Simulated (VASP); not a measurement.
# Mg3ZrN3 (P6/mmm) in VASP: relaxation of cell and atoms with PBE

Aim: the relaxation of cell and atoms of Mg3ZrN3 with PBE.

All numbers are computed with VASP 6.6.1; they aren't measurements. Logs are shortened: lines on timing, memory, paths and dates and some standing lists are left out, and cuts for length are marked.

### Step 1. The cell of the first run

The structure is hexagonal, space group P6/mmm (No. 191). Conventional cell: a = 5.331 Å, b = 5.331 Å, c = 4.838 Å, α = 90.00°, β = 90.00°, γ = 120.00°. Within 4.0 Å of Mg (site symmetry -6m2) lie 6 N at 2.87 Å and 6 Mg at 3.08 Å and 6 Zr at 3.91 Å. Mg (site symmetry 6/mmm) has 2 Zr at 2.42 Å and 6 Mg at 3.08 Å within 3.2 Å. Zr (site symmetry 6/mmm) has 2 Mg at 2.42 Å and 6 N at 2.67 Å within 3.2 Å. N (site symmetry mmm) has 4 N at 2.67 Å and 2 Zr at 2.67 Å and 8 Mg at 2.87 to 3.60 Å within 3.6 Å.

The cell was generated, and may not be a known phase.

### Step 2. Relaxation of cell and atoms, PBE

Contents of INCAR:

```
SYSTEM = Mg3ZrN3
PREC = Accurate
ENCUT = 600
EDIFF = 1E-7
ISMEAR = 0
SIGMA = 0.15
LREAL = .False.
LASPH = .True.
NELM = 120
ALGO = Normal
ISIF = 3
LWAVE = .False.
LCHARG = .False.
GGA = PE
IBRION = 2
NSW = 36
EDIFFG = -0.08
GGA_COMPAT = .False.
NELMIN = 4
```

Contents of KPOINTS:

```
regular mesh
0
Gamma
  3 3 3
  0 0 0
```

Contents of POSCAR:

```
Mg3ZrN3
1.0
    5.3306185600      0.0000000000      0.0000000000
   -2.6653092800      4.6164510900      0.0000000000
    0.0000000000      0.0000000000      4.8377676600
Mg Zr N
3 1 3
Direct
    0.3333333300      0.6666666700      0.0000000000
    0.6666666700      0.3333333300      0.0000000000
    0.0000000000      0.0000000000      0.0000000000
    0.0000000000      0.0000000000      0.5000000000
    0.5000000000      0.0000000000      0.5000000000
    0.0000000000      0.5000000000      0.5000000000
    0.5000000000      0.5000000000      0.5000000000
```

Potentials or basis: VASP PAW PBE potentials, release 64 (Mg, Zr_sv, N).

Command:

```bash
> cat potpaw_PBE.64/Mg/POTCAR potpaw_PBE.64/Zr_sv/POTCAR potpaw_PBE.64/N/POTCAR > POTCAR
> mpirun -np 1 vasp_std > vasp.out
```

OUTCAR:

```text
SYSTEM = Mg3ZrN3
   PREC = Accurate
   ENCUT = 600
   EDIFF = 1E-7
   ISMEAR = 0
   LREAL = .False.
   LASPH = .True.
   NELM = 120
   ISIF = 3
   GGA = PE
   IBRION = 2
   NSW = 36
   EDIFFG = -0.08
   NELMIN = 4

 ion  position               nearest neighbor table
   1  0.333  0.667  0.000-   2 3.08   3 3.08   2 3.08   3 3.08   3 3.08   2 3.08
   2  0.667  0.333  0.000-   1 3.08   3 3.08   1 3.08   3 3.08   3 3.08   1 3.08
   3  0.000  0.000  0.000-   4 2.42   4 2.42   1 3.08   2 3.08   1 3.08   2 3.08   2 3.08   1 3.08

   4  0.000  0.000  0.500-   3 2.42   3 2.42   7 2.67   6 2.67   6 2.67   7 2.67   5 2.67   5 2.67

   5  0.500  0.000  0.500-   4 2.67   4 2.67
   6  0.000  0.500  0.500-   4 2.67   4 2.67
   7  0.500  0.500  0.500-   4 2.67   4 2.67

  LATTYP: Found a hexagonal cell.
 ALAT       =     5.3306185600
 C/A-ratio  =     0.9075433940

  Lattice vectors:

 A1 = (   5.3306185600,   0.0000000000,   0.0000000000)
 A2 = (  -2.6653092800,   4.6164510900,   0.0000000000)
 A3 = (   0.0000000000,   0.0000000000,   4.8377676600)

Analysis of symmetry for initial positions (statically):
=====================================================================
 Subroutine PRICEL returns:
 Original cell was already a primitive cell.

 Routine SETGRP: Setting up the symmetry group for a
 hexagonal supercell.

 Subroutine GETGRP returns: Found 24 space group operations
 (whereof 24 operations were pure point group operations)
 out of a pool of 24 trial point group operations.

The static configuration has the point symmetry D_6h.

Analysis of symmetry for dynamics (positions and initial velocities):
=====================================================================
 Subroutine PRICEL returns:
 Original cell was already a primitive cell.

 Routine SETGRP: Setting up the symmetry group for a
 hexagonal supercell.

 Subroutine GETGRP returns: Found 24 space group operations
 (whereof 24 operations were pure point group operations)
 out of a pool of 24 trial point group operations.

The dynamic configuration has the point symmetry D_6h.

 Subroutine INISYM returns: Found 24 space group operations
 (whereof 24 operations are pure point group operations),
 and found     1 'primitive' translations

----------------------------------------------------------------------------------------

                                     Primitive cell

  volume of cell :     119.0504

  direct lattice vectors                    reciprocal lattice vectors
     5.330618560  0.000000000  0.000000000     0.187595490  0.108308307  0.000000000
    -2.665309280  4.616451090  0.000000000     0.000000000  0.216616613  0.000000000
     0.000000000  0.000000000  4.837767660     0.000000000  0.000000000  0.206706909

  length of vectors
     5.330618560  5.330618559  4.837767660     0.216616613  0.216616613  0.206706909

  position of ions in fractional coordinates (direct lattice)
     0.333333330  0.666666670  0.000000000
     0.666666670  0.333333330  0.000000000
     0.000000000  0.000000000  0.000000000
     0.000000000  0.000000000  0.500000000
     0.500000000  0.000000000  0.500000000
     1.000000000  0.500000000  0.500000000
     0.500000000  0.500000000  0.500000000

  ion indices of the primitive-cell ions
   primitive index   ion index
                 1           1
                 2           2
                 3           3
                 4           4
                 5           5
                 6           6
                 7           7

----------------------------------------------------------------------------------------

 KPOINTS: regular mesh

Automatic generation of k-mesh.
 Grid dimensions read from file:
 generate k-points for:    3    3    3

 Generating k-lattice:

  Cartesian coordinates                     Fractional coordinates (reciprocal lattice)
     0.062531830  0.036102769  0.000000000     0.333333333  0.000000000  0.000000000
     0.000000000  0.072205538  0.000000000     0.000000000  0.333333333  0.000000000
     0.000000000  0.000000000  0.068902303     0.000000000  0.000000000  0.333333333

  Length of vectors
     0.072205538  0.072205538  0.068902303

  Shift w.r.t. Gamma in fractional coordinates (k-lattice)
     0.000000000  0.000000000  0.000000000

 Subroutine IBZKPT returns following result:
 ===========================================

 Found      6 irreducible k-points:

 Following reciprocal coordinates:
            Coordinates               Weight
  0.000000  0.000000  0.000000      1.000000
  0.333333  0.000000  0.000000      6.000000
  0.333333  0.333333  0.000000      2.000000
  0.000000  0.000000  0.333333      2.000000
  0.333333  0.000000  0.333333     12.000000
  0.333333  0.333333  0.333333      4.000000
   k-points           NKPTS =      6   k-points in BZ     NKDIM =      6   number of bands    NBANDS=     20
   number of dos      NEDOS =    301   number of ions     NIONS =      7
   total plane-waves  NPLWV =  92160
   dimension x,y,z NGX =    48 NGY =   48 NGZ =   40
   dimension x,y,z NGXF=    96 NGYF=   96 NGZF=   80
   ions per type =               3   1   3
   NGX,Y,Z   is equivalent  to a cutoff of  14.97, 14.97, 13.75 a.u.
   NGXF,Y,Z  is equivalent  to a cutoff of  29.94, 29.94, 27.49 a.u.
 SYSTEM =  Mg3ZrN3
   PREC   = accura    normal or accurate (medium, high low for compatibility)
   ISTART =      0    job   : 0-new  1-cont  2-samecut
   ICHARG =      2    charge: 1-file 2-atom 10-const
   ISPIN  =      1    spin polarized calculation?
   LNONCOLLINEAR =      F non collinear calculations
   LSORBIT =      F    spin-orbit coupling
   LASPH  =      T    aspherical Exc in radial PAW
   ENCUT  =  600.0 eV  44.10 Ry    6.64 a.u.  10.65 10.65  9.66*2*pi/ulx,y,z
   NELM   =    120;   NELMIN=  4; NELMDL= -5     # of ELM steps
   EDIFF  = 0.1E-06   stopping-criterion for ELM
   LREAL  =      F    real-space projection
   EDIFFG = -.8E-01   stopping-criterion for IOM
   NSW    =     36    number of steps for IOM
   IBRION =      2    ionic relax: 0-MD 1-quasi-New 2-CG
   NFREE  =      1    steps in history (QN), initial steepest desc. (CG)
   ISIF   =      3    stress and relaxation
   ISYM   =      2    0-nonsym 1-usesym 2-fastsym
   POTIM  = 0.5000    time-step for ionic-motion
   TEBEG  =    0.0;   TEEND  =   0.0 temperature during run
   PSTRESS=    0.0 pullay stress
   NELECT =      33.0000    total number of electrons
   NUPDOWN=      -1.0000    fix difference up-down
   EMIN   =  10.00;   EMAX   =-10.00  energy-range for DOS
   EFERMI =   0.00;   METHOD = LEGACY
   ISMEAR =     0;   SIGMA  =   0.15  broadening in eV -4-tet -1-fermi 0-gaus
   EFERMI_NEDOS =   21; number of points for ismear=-14 and -15
   IALGO  =     38    algorithm
   IMIX   =      4    mixing-type and parameters
     AMIX     =   0.40;   BMIX     =  1.00
     AMIX_MAG =   1.60;   BMIX_MAG =  1.00
  volume/ion in A,a.u.               =      17.01       114.77
  Fermi-wavevector in a.u.,A,eV,Ry     =   1.067421  2.017134 15.502318  1.139388
  Thomas-Fermi vector in A             =   2.203037
   LORBIT       =      0    0 simple, 1 ext, 2 COOP (PROOUT), +10 PAW based schemes
   GGA     = PE    functional components
   LHFCALC =     F    Hartree Fock is set to
   AEXX    =    0.0000 exact exchange contribution
   IVDW    =     0    specifies the selected vdW correction
   LEPSILON=     F    determine dielectric tensor
   LRPA    =     F    only Hartree local field effects (RPA)
 conjugate gradient relaxation of ions
 non-spin polarized calculation
 Gauss-broadening in eV      SIGMA  =   0.15
  energy-cutoff  :      600.00
  volume of cell :      119.05
 maximum number of plane-waves:      4015
 NGX is ok and might be reduce to    42

--------------------------------------- Ionic step        1  -------------------------------------------

 number of electron      32.9999997 magnetization

 Free energy of the ion-electron system (eV)
  ---------------------------------------------------
  ext. energy  EPLUGINS =         0.00000000
  ---------------------------------------------------
  free energy    TOTEN  =       -28.95417946 eV

  energy without entropy =      -28.87356125  energy(sigma->0) =      -28.91387035

 E-fermi :   3.9214     XC(G=0):  -9.6124

 val. band max:        3.8072459120   @ k =   0.3333   0.0000   0.0000
 cond. band min:       3.9669179603   @ k =   0.3333   0.0000   0.3333
 fundamental gap:      0.1596720483
 Fermi energy:         3.9214425641

 k-point     1 :       0.0000    0.0000    0.0000
  band No.  band energies     occupation
      1     -45.8330      2.00000
      2     -24.1438      2.00000
      3     -23.6852      2.00000
      4     -23.6852      2.00000
      5      -9.9303      2.00000
      6      -8.0934      2.00000
[... 12 lines left out ...]
     19       5.2501      0.00000
     20       5.2501      0.00000
[... 422 lines left out ...]
 POSITION                                       TOTAL-FORCE (eV/Angst)
 -----------------------------------------------------------------------------------
     -0.00000      2.70929     -0.00000        -0.000000      0.000000     -0.000000
      2.34632      1.35465      5.45638        -0.000000      0.000000      0.000000
      0.00000      0.00000      0.00000         0.000000      0.000000      0.000000
      0.00000      0.00000      2.72819         0.000000      0.000000      0.000000
      2.34632      0.00000      2.72819        -0.000000     -0.000000      0.000000
     -1.17316      2.03197      2.72819         0.000000      0.000000      0.000000
      1.17316      2.03197      2.72819        -0.000000     -0.000000      0.000000
 -----------------------------------------------------------------------------------
    total drift:                                0.000000     -0.000000     -0.000000

  FREE ENERGIE OF THE ION-ELECTRON SYSTEM (eV)
  ---------------------------------------------------
  free  energy   TOTEN  =       -31.3308730857 eV

  energy  without entropy=      -31.2833532151  energy(sigma->0) =      -31.30711315

--------------------------------------- Ionic step        9  -------------------------------------------

 number of electron      33.0000003 magnetization

 Free energy of the ion-electron system (eV)
  ---------------------------------------------------
  ext. energy  EPLUGINS =         0.00000000
  ---------------------------------------------------
  free energy    TOTEN  =       -31.34008560 eV

  energy without entropy =      -31.29165228  energy(sigma->0) =      -31.31586894

 E-fermi :   4.7027     XC(G=0): -10.1063

 val. band max:        4.3549255443   @ k =   0.0000   0.0000   0.3333
 cond. band min:       4.7381562501   @ k =   0.3333   0.0000   0.3333
 fundamental gap:      0.3832307058
 Fermi energy:         4.7027168302

 k-point     1 :       0.0000    0.0000    0.0000
  band No.  band energies     occupation
      1     -44.0645      2.00000
      2     -22.3707      2.00000
      3     -21.9930      2.00000
      4     -21.9930      2.00000
      5     -10.3319      2.00000
      6      -7.1243      2.00000
[... 12 lines left out ...]
     19       6.3653      0.00000
     20       6.3653      0.00000
[... 135 lines left out ...]
 POSITION                                       TOTAL-FORCE (eV/Angst)
 -----------------------------------------------------------------------------------
     -0.00000      2.69971     -0.00000         0.000000      0.000000     -0.000000
      2.33801      1.34985     -0.00000        -0.000000      0.000000      0.000000
      0.00000      0.00000      0.00000         0.000000     -0.000000      0.000000
      0.00000      0.00000      2.75676         0.000000     -0.000000      0.000000
      2.33801      0.00000      2.75676         0.000000     -0.000000      0.000000
     -1.16901      2.02478      2.75676         0.000000     -0.000000      0.000000
      1.16901      2.02478      2.75676         0.000000     -0.000000      0.000000
 -----------------------------------------------------------------------------------
    total drift:                                0.000000     -0.000000     -0.000000

  FREE ENERGIE OF THE ION-ELECTRON SYSTEM (eV)
  ---------------------------------------------------
  free  energy   TOTEN  =       -31.3400855989 eV

  energy  without entropy=      -31.2916522808  energy(sigma->0) =      -31.31586894

 reached required accuracy - stopping structural energy minimisation
```

Run time: 4.9 min. Hardware: 1 thread of Intel Xeon 8481C, shared host; peak memory 0.32 GiB.

Results:

- Free energy: -31.3401 eV
- Relaxed volume: 14.91 Å³/atom
- Relaxed cell: a = 4.676 Å, b = 4.676 Å, c = 5.514 Å, α = 90.00°, β = 90.00°, γ = 120.00°
- Space group after relaxing (to 0.1 Å): P6/mmm (No. 191)
- Energy gained by relaxing: 340.8 meV/atom
- Ionic steps: 9
- Pressure after relaxing: -0.1 GPa
- Band gap on the k mesh: zero (an odd number of electrons rules out a gap without spin polarisation)

Stress tensor (GPa, compression positive):
```
-0.32  0.00  0.00
 0.00 -0.32  0.00
 0.00  0.00  0.45
```

The path:
```csv
step,energy change (eV),largest force (eV/Å),pressure (GPa),volume (Å³)
1,0.0000,0.0000,-11.33,119.05
2,-1.4676,0.0000,-0.28,99.25
3,-1.5803,0.0000,5.54,93.97
4,-2.1293,0.0000,9.16,94.03
5,-2.1309,0.0000,9.01,94.04
6,-2.3725,0.0000,-1.44,105.38
7,-2.3767,0.0000,-0.34,103.85
8,-2.3767,0.0000,-0.49,104.06
9,-2.3859,0.0000,-0.06,104.40
```

Final structure:
```
Mg Zr N
1.0
     4.67603    0.00000    0.00000
    -2.33801    4.04956    0.00000
     0.00000    0.00000    5.51351
Mg Zr N
3 1 3
Direct
  0.33333 0.66667 0.00000
  0.66667 0.33333 0.00000
  0.00000 0.00000 0.00000
  0.00000 0.00000 0.50000
  0.50000 0.00000 0.50000
  0.00000 0.50000 0.50000
  0.50000 0.50000 0.50000
```

Caveat: the k points lie up to 0.52 Å⁻¹ apart in the final cell, too coarse for converged energies and pressures of a metal; an odd number of electrons without spin polarisation forces a metal; a magnetic or distorted state may lie lower.

The gap in the log of VASP goes by the Fermi energy; the results here count the filled bands.